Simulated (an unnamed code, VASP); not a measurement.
**AlCu: VASP beside the unnamed code**

```xyz
2
Lattice="2.9975 0.0000 0.0000 0.0000 2.9975 0.0000 0.0000 0.0000 2.9975" Properties=species:S:1:pos:R:3 pbc="T T T"
Al    0.0000    0.0000    0.0000
Cu    1.6720    1.6720    1.6720
```

Change from the starting cell: all Cu atoms moved -0.300 Å, as atom 2 towards its neighbour atom 1 (Al) at 2.596 Å.

Alike in both runs: task single point; functional r2SCAN; k mesh 16 × 16 × 16; occupations gaussian, width 0.15 eV; no spin polarisation.

|  | VASP | unnamed code |
| --- | --- | --- |
| version | VASP 6.6.1 | unnamed code |
| potentials or method | VASP PAW PBE potentials, release 64 (Al, Cu) | scalar-relativistic, plane waves, PAW |
| plane-wave cutoff (eV) | 660 | 500 |
| valence electrons in the cell | 14 | 22 |

The unnamed code gave:

```
gap on the k mesh at the Fermi level (eV)                     : none
pressure (GPa)                                                : -0.6
traceless stress, the component that is largest in VASP (GPa) : 3.59
rms of the force components (eV/Å)                            : 0.848
```

What did VASP give for the same quantities?

gap on the k mesh at the Fermi level (eV): none; pressure (GPa): -0.6; traceless stress, the component that is largest in VASP (GPa): 3.61; rms of the force components (eV/Å): 0.852.

VASP's potentials were made for PBE, not for r2SCAN. Atom by atom the forces differ by 0.003 eV/Å (rms over components). A gap of «none» marks a metal or a gap that the smearing closes. VASP's potentials hold 14 valence electrons a cell and the unnamed code's 22, so a difference there can come from the potentials and not from the codes.

How long it took:

|  | VASP | unnamed code |
| --- | --- | --- |
| wall time | not given | 29 s |
| run on | 1 core | 1 thread |
| processor | virtual AMD Turin | Arm Neoverse V2 |
| launch command | `mpirun -np 1 vasp_std > vasp.out` | `dft run input.yaml --threads 1 --pin off --max-ram 2560MiB --backend cpu --events-out ev --progress --plain --runs-dir out` |

Each run was timed once on a host shared with other jobs, which can slow it. A time includes anything else that the run computed. The unnamed code was a development build. These times show the scale of the cost.
